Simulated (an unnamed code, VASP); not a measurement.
One calculation of Sr4Ir, two programs

```
Sr Ir
1.0
     5.99708    0.00000    0.00000
     0.00000    5.99708    0.00000
     0.00000    0.00000    5.99708
Sr Ir
4 1
Direct
  0.00000 0.50000 0.50000
  0.50000 0.00000 0.50000
  0.50000 0.50000 0.00000
  0.00000 0.00000 0.00000
  0.50000 0.50000 0.50000
```

Alike in both runs: functional PBE; k mesh 4 × 4 × 4; occupations gaussian, width 0.1 eV; no spin polarisation.

The unnamed code relaxed the structure, and its values are those at the end. VASP's run is a single point on that final structure, the one shown.

|  | VASP | unnamed code |
| --- | --- | --- |
| version | VASP 6.6.1 | unnamed code |
| potentials or method | VASP PAW PBE potentials, release 64 (Sr_sv, Ir) | scalar-relativistic, plane waves, PAW |
| plane-wave cutoff (eV) | 520 | 420 |
| valence electrons in the cell | 49 | 57 |

The unnamed code gave:

```
gap on the k mesh at the Fermi level (eV) : none
pressure (GPa)                            : 0.0
```

Problem. Estimate VASP's values.

Solution. gap on the k mesh at the Fermi level (eV): none; pressure (GPa): 0.1.

A gap of «none» marks a metal or a gap that the smearing closes. VASP's potentials hold 49 valence electrons a cell and the unnamed code's 57, so a difference there can come from the potentials and not from the codes.

Spin-orbit coupling is off throughout.

How long it took:

|  | unnamed code | VASP |
| --- | --- | --- |
| wall time | 27 s | not given |
| run on | 1 thread | 1 core |
| processor | Arm Neoverse V2 | virtual AMD Turin |
| launch command | `dft run input.yaml --threads 1 --pin off --max-ram 2048MiB --backend cpu --events-out ev --progress --plain --runs-dir out` | `mpirun -np 1 vasp_std > vasp.out` |

Each run was timed once on a host shared with other jobs, which can slow it. The unnamed code's time covers its whole relaxation, of 5 steps. The unnamed code was a development build.
